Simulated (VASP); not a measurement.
# Si3B5 (P4/mmm) in VASP: a series of runs, part 2 of 2

VASP 6.6.1. The steps go on from the part before.

## (3) Single point, PBE

This run uses another cell than the first one, of 10.19 Å³/atom.

Input file INCAR:

```
PREC = Accurate
ENCUT = 500
EDIFF = 1E-6
ISMEAR = 0
SIGMA = 0.2
LREAL = F
LASPH = T
NELM = 120
ALGO = Normal
ISIF = 2
LWAVE = F
LCHARG = T
GGA = PE
LELF = T
LVHAR = T
NBANDS = 24
GGA_COMPAT = F
```

Input file KPOINTS:

```
Automatic mesh
0
Gamma
  5 5 2
```

Input file POSCAR:

```
Si3B5
1.0
    2.6113806418      0.0000000000      0.0000000000
    0.0000000000      2.6113806418      0.0000000000
    0.0000000000      0.0000000000     11.9570741945
Si B
3 5
Direct
    0.5000000000      0.5000000000      0.1016475615
    0.5000000000      0.5000000000      0.8983524385
    0.0000000000      0.0000000000      0.5000000000
    0.0000000000      0.0000000000      0.3256119135
    0.0000000000      0.0000000000      0.6743880865
    0.0000000000      0.0000000000      0.0000000000
    0.5000000000      0.5000000000      0.2722735762
    0.5000000000      0.5000000000      0.7277264238
```

Potentials or basis: VASP PAW PBE potentials, release 64 (Si, B).

On the command line:

```console
cat potpaw_PBE.64/Si/POTCAR potpaw_PBE.64/B/POTCAR > POTCAR
mpirun -np 1 vasp_std > vasp.out
```

OUTCAR:

```text
PREC = Accurate
   ENCUT = 500
   EDIFF = 1E-6
   ISMEAR = 0
   LREAL = F
   LASPH = T
   NELM = 120
   ISIF = 2
   GGA = PE

 ion  position               nearest neighbor table
   1  0.500  0.500  0.102-   7 2.04   6 2.21   6 2.21   6 2.21   6 2.21   2 2.43
   2  0.500  0.500  0.898-   8 2.04   6 2.21   6 2.21   6 2.21   6 2.21   1 2.43
   3  0.000  0.000  0.500-   4 2.09   5 2.09
   4  0.000  0.000  0.326-   7 1.95   7 1.95   7 1.95   7 1.95   3 2.09
   5  0.000  0.000  0.674-   8 1.95   8 1.95   8 1.95   8 1.95   3 2.09
   6  0.000  0.000  0.000-   1 2.21   2 2.21   1 2.21   2 2.21   1 2.21   2 2.21   1 2.21   2 2.21

   7  0.500  0.500  0.272-   4 1.95   4 1.95   4 1.95   4 1.95   1 2.04
   8  0.500  0.500  0.728-   5 1.95   5 1.95   5 1.95   5 1.95   2 2.04

  LATTYP: Found a simple tetragonal cell.
 ALAT       =     2.6113806418
 C/A-ratio  =     4.5788323629

  Lattice vectors:

 A1 = (   2.6113806418,   0.0000000000,   0.0000000000)
 A2 = (   0.0000000000,   2.6113806418,   0.0000000000)
 A3 = (   0.0000000000,   0.0000000000,  11.9570741945)

Analysis of symmetry for initial positions (statically):
=====================================================================
 Subroutine PRICEL returns:
 Original cell was already a primitive cell.

 Routine SETGRP: Setting up the symmetry group for a
 simple tetragonal supercell.

 Subroutine GETGRP returns: Found 16 space group operations
 (whereof 16 operations were pure point group operations)
 out of a pool of 16 trial point group operations.

The static configuration has the point symmetry D_4h.

Analysis of symmetry for dynamics (positions and initial velocities):
=====================================================================
 Subroutine PRICEL returns:
 Original cell was already a primitive cell.

 Routine SETGRP: Setting up the symmetry group for a
 simple tetragonal supercell.

 Subroutine GETGRP returns: Found 16 space group operations
 (whereof 16 operations were pure point group operations)
 out of a pool of 16 trial point group operations.

The dynamic configuration has the point symmetry D_4h.

 Subroutine INISYM returns: Found 16 space group operations
 (whereof 16 operations are pure point group operations),
 and found     1 'primitive' translations

----------------------------------------------------------------------------------------

                                     Primitive cell

  volume of cell :      81.5390

  direct lattice vectors                    reciprocal lattice vectors
     2.611380642  0.000000000  0.000000000     0.382939195  0.000000000  0.000000000
     0.000000000  2.611380642  0.000000000     0.000000000  0.382939195  0.000000000
     0.000000000  0.000000000 11.957074195     0.000000000  0.000000000  0.083632499

  length of vectors
     2.611380642  2.611380642 11.957074195     0.382939195  0.382939195  0.083632499

  position of ions in fractional coordinates (direct lattice)
     0.500000000  0.500000000  0.101647562
     0.500000000  0.500000000  0.898352438
     0.000000000  0.000000000  0.500000000
     0.000000000  0.000000000  0.325611913
     0.000000000  0.000000000  0.674388087
     0.000000000  0.000000000  0.000000000
[... 49 lines left out ...]
  0.200000  0.000000  0.500000      4.000000
  0.400000  0.000000  0.500000      4.000000
  0.200000  0.200000  0.500000      4.000000
  0.400000  0.200000  0.500000      8.000000
  0.400000  0.400000  0.500000      4.000000
   k-points           NKPTS =     12   k-points in BZ     NKDIM =     12   number of bands    NBANDS=     24
   number of dos      NEDOS =    301   number of ions     NIONS =      8
   total plane-waves  NPLWV =  36000
   dimension x,y,z NGX =    20 NGY =   20 NGZ =   90
   dimension x,y,z NGXF=    40 NGYF=   40 NGZF=  180
   ions per type =               3   5
   NGX,Y,Z   is equivalent  to a cutoff of  12.73, 12.73, 12.51 a.u.
   NGXF,Y,Z  is equivalent  to a cutoff of  25.46, 25.46, 25.03 a.u.
 SYSTEM =  unknown system
   PREC   = accura    normal or accurate (medium, high low for compatibility)
   ISTART =      0    job   : 0-new  1-cont  2-samecut
   ICHARG =      2    charge: 1-file 2-atom 10-const
   ISPIN  =      1    spin polarized calculation?
   LNONCOLLINEAR =      F non collinear calculations
   LSORBIT =      F    spin-orbit coupling
   LASPH  =      T    aspherical Exc in radial PAW
   ENCUT  =  500.0 eV  36.75 Ry    6.06 a.u.   4.76  4.76 21.80*2*pi/ulx,y,z
   NELM   =    120;   NELMIN=  2; NELMDL= -5     # of ELM steps
   EDIFF  = 0.1E-05   stopping-criterion for ELM
   LREAL  =      F    real-space projection
   EDIFFG = 0.1E-04   stopping-criterion for IOM
   NSW    =      0    number of steps for IOM
   IBRION =     -1    ionic relax: 0-MD 1-quasi-New 2-CG
   NFREE  =      0    steps in history (QN), initial steepest desc. (CG)
   ISIF   =      2    stress and relaxation
   ISYM   =      2    0-nonsym 1-usesym 2-fastsym
   POTIM  = 0.5000    time-step for ionic-motion
   TEBEG  =    0.0;   TEEND  =   0.0 temperature during run
   PSTRESS=    0.0 pullay stress
   NELECT =      27.0000    total number of electrons
   NUPDOWN=      -1.0000    fix difference up-down
   EMIN   =  10.00;   EMAX   =-10.00  energy-range for DOS
   EFERMI =   0.00;   METHOD = LEGACY
   ISMEAR =     0;   SIGMA  =   0.20  broadening in eV -4-tet -1-fermi 0-gaus
   EFERMI_NEDOS =   21; number of points for ismear=-14 and -15
   IALGO  =     38    algorithm
   IMIX   =      4    mixing-type and parameters
     AMIX     =   0.40;   BMIX     =  1.00
     AMIX_MAG =   1.60;   BMIX_MAG =  1.00
  volume/ion in A,a.u.               =      10.19        68.78
  Fermi-wavevector in a.u.,A,eV,Ry     =   1.132594  2.140293 17.453140  1.282770
  Thomas-Fermi vector in A             =   2.269296
   LORBIT       =      0    0 simple, 1 ext, 2 COOP (PROOUT), +10 PAW based schemes
   GGA     = PE    functional components
   LHFCALC =     F    Hartree Fock is set to
   AEXX    =    0.0000 exact exchange contribution
   IVDW    =     0    specifies the selected vdW correction
   LEPSILON=     F    determine dielectric tensor
   LRPA    =     F    only Hartree local field effects (RPA)
 non-spin polarized calculation
 Gauss-broadening in eV      SIGMA  =   0.20
  energy-cutoff  :      500.00
  volume of cell :       81.54
 maximum number of plane-waves:      2082
 NGX is ok and might be reduce to    20

 number of electron      27.0000000 magnetization

 Free energy of the ion-electron system (eV)
  ---------------------------------------------------
  ext. energy  EPLUGINS =         0.00000000
  ---------------------------------------------------
  free energy    TOTEN  =       -42.65640562 eV

  energy without entropy =      -42.61480314  energy(sigma->0) =      -42.63560438

 E-fermi :   8.2302     XC(G=0): -11.3621

 val. band max:        8.2055634445   @ k =   0.4000   0.4000   0.0000
 cond. band min:       8.2614410334   @ k =   0.4000   0.0000   0.0000
 fundamental gap:      0.0558775889
 Fermi energy:         8.2301769756

 k-point     1 :       0.0000    0.0000    0.0000
  band No.  band energies     occupation
      1      -7.7859      2.00000
      2      -5.4819      2.00000
      3      -5.4127      2.00000
      4      -2.9413      2.00000
      5      -2.5408      2.00000
      6       1.7310      2.00000
[... 313 lines left out ...]
     23      11.8671      0.00000
     24      12.4939      0.00000

------------------------ aborting loop because EDIFF is reached ----------------------------------------

  FORCE on cell =-STRESS in cart. coord.  units (eV):
  Direction    XX          YY          ZZ          XY          YZ          ZX
  --------------------------------------------------------------------------------------
  -------------------------------------------------------------------------------------
  Total       -0.0095168     -0.0095168     -0.0682285      0.0000000      0.0000000      0.0000000
  in kB       -0.1869973     -0.1869973     -1.3406362      0.0000000      0.0000000      0.0000000
  external PRESSURE =      -0.5715436 kB  Pullay stress =       0.0000000 kB

 VOLUME and BASIS-vectors are now :
 -----------------------------------------------------------------------------
  energy-cutoff  :      500.00
  volume of cell :       81.54
      direct lattice vectors                 reciprocal lattice vectors
     2.611380642  0.000000000  0.000000000     0.382939195  0.000000000  0.000000000
     0.000000000  2.611380642  0.000000000     0.000000000  0.382939195  0.000000000
     0.000000000  0.000000000 11.957074195     0.000000000  0.000000000  0.083632499

 POSITION                                       TOTAL-FORCE (eV/Angst)
 -----------------------------------------------------------------------------------
      1.30569      1.30569      1.21541         0.000000     -0.000000     -0.030999
      1.30569      1.30569     10.74167        -0.000000      0.000000      0.030999
      0.00000      0.00000      5.97854         0.000000      0.000000      0.000000
      0.00000      0.00000      3.89337         0.000000      0.000000      0.000738
      0.00000      0.00000      8.06371         0.000000      0.000000     -0.000738
      0.00000      0.00000      0.00000         0.000000      0.000000      0.000000
      1.30569      1.30569      3.25560         0.000000      0.000000      0.001142
      1.30569      1.30569      8.70148        -0.000000     -0.000000     -0.001142
 -----------------------------------------------------------------------------------
    total drift:                                0.000000      0.000000      0.000000

  FREE ENERGIE OF THE ION-ELECTRON SYSTEM (eV)
  ---------------------------------------------------
  free  energy   TOTEN  =       -42.6564056196 eV

  energy  without entropy=      -42.6148031385  energy(sigma->0) =      -42.63560438
```

Run time: 33 s. Hardware: 1 thread of Intel Xeon 8481C, shared host; peak memory 0.18 GiB.

Results:

| Property | Result |
| --- | --- |
| Free energy | -42.6564 eV |
| Pressure | -0.1 GPa |
| Largest force | 0.031 eV/Å |
| Band gap on the k mesh | zero (an odd number of electrons rules out a gap without spin polarisation) |

Forces on the atoms (eV/Å):
```
Si   0.000  0.000 -0.031
Si   0.000  0.000  0.031
Si   0.000  0.000  0.000
B    0.000  0.000  0.001
B    0.000  0.000 -0.001
B    0.000  0.000  0.000
B    0.000  0.000  0.001
B    0.000  0.000 -0.001
```

Caveat: the k points lie up to 0.48 Å⁻¹ apart, too coarse for converged energies and pressures of a metal; an odd number of electrons without spin polarisation forces a metal; a magnetic or distorted state may lie lower.

## (4) Single point, PBE

This run uses another cell than the first one, of 8.78 Å³/atom.

Input file INCAR:

```
SYSTEM = Si3B5
PREC = Accurate
ENCUT = 500
EDIFF = 1E-6
ISMEAR = 0
SIGMA = 0.2
LREAL = .FALSE.
LASPH = .TRUE.
NELM = 120
ALGO = Normal
ISIF = 2
LWAVE = .FALSE.
LCHARG = .FALSE.
GGA = PE
NBANDS = 24
GGA_COMPAT = .FALSE.
```

Input file KPOINTS:

```
Automatic mesh
0
G
  5 5 2
  0 0 0
```

Input file POSCAR:

```
Si3B5
1.0
    3.3173601182      0.0000000000      0.0000000000
    0.0000000000      3.3173601182      0.0000000000
    0.0000000000      0.0000000000      6.3806044052
Si B
3 5
Direct
    0.0000000000      0.0000000000      0.5000000000
    0.5000000000      0.5000000000      0.0000000000
    0.5000000000      0.5000000000      0.5000000000
    0.0000000000      0.5000000000      0.2362201938
    0.0000000000      0.5000000000      0.7637798062
    0.5000000000      0.0000000000      0.2362201938
    0.5000000000      0.0000000000      0.7637798062
    0.0000000000      0.0000000000      0.0000000000
```

On the command line:

```console
cat potpaw_PBE.64/Si/POTCAR potpaw_PBE.64/B/POTCAR > POTCAR
mpirun -np 1 vasp_std > vasp.out
```

Wall time 12 s (1 thread of Intel Xeon (Emerald Rapids), shared host); peak memory 0.16 GiB.

It converged, with:

| Quantity | Value |
| --- | --- |
| Free energy | -39.1989 eV |
| Pressure | -0.3 GPa |
| Largest force | 0.048 eV/Å |
| Band gap on the k mesh | zero (an odd number of electrons rules out a gap without spin polarisation) |

Forces on the atoms (eV/Å):
```
Si   0.000  0.000  0.000
Si   0.000  0.000  0.000
Si   0.000  0.000  0.000
B    0.000  0.000 -0.048
B    0.000  0.000  0.048
B    0.000  0.000 -0.048
B    0.000  0.000  0.048
B    0.000  0.000  0.000
```

Stress tensor (GPa, compression positive):
```
-0.31  0.00  0.00
 0.00 -0.31  0.00
 0.00  0.00 -0.44
```

Levels at points of the mesh, in eV from the Fermi level:
```
           k point  band 11  band 12  band 13  band 14  band 15  band 16  band 17  band 18
(0.00, 0.00, 0.00)    -2.43    -2.37    -1.99    -1.51    -0.07     0.48     1.45     3.69
(0.00, 0.00, 0.50)    -1.47    -1.23     1.18     1.18     1.35     1.35     1.48     2.19
```

Caveat: the k points lie up to 0.49 Å⁻¹ apart, too coarse for converged energies and pressures of a metal; an odd number of electrons without spin polarisation forces a metal; a magnetic or distorted state may lie lower.

## (5) Summary

```csv
cell,k mesh,gap on the mesh (eV),pressure (GPa),largest force (eV/Å)
"a = 5.548, b = 5.548, c = 3.133 Å, 8 atoms, atomic positions A",3 × 3 × 5,none,0.1,0.07
"a = 2.611, b = 2.611, c = 11.957 Å, 8 atoms, atomic positions B",5 × 5 × 2,none,-0.1,0.03
"a = 3.317, b = 3.317, c = 6.381 Å, 8 atoms, atomic positions C",5 × 5 × 2,none,-0.3,0.05
```

Alike in all rows: task single point; level PBE; potentials or basis VASP PAW PBE potentials, release 64 (Si, B); no spin polarisation; cutoff (eV) 500; smearing gaussian 0.2 eV.

Caveats: all runs use coarse meshes; an odd number of electrons without spin polarisation forces a metal; a magnetic or distorted state may lie lower.

Absolute energies hang on the potentials; compare differences alone.

The gap in the log of VASP goes by the Fermi energy; the results here count the filled bands.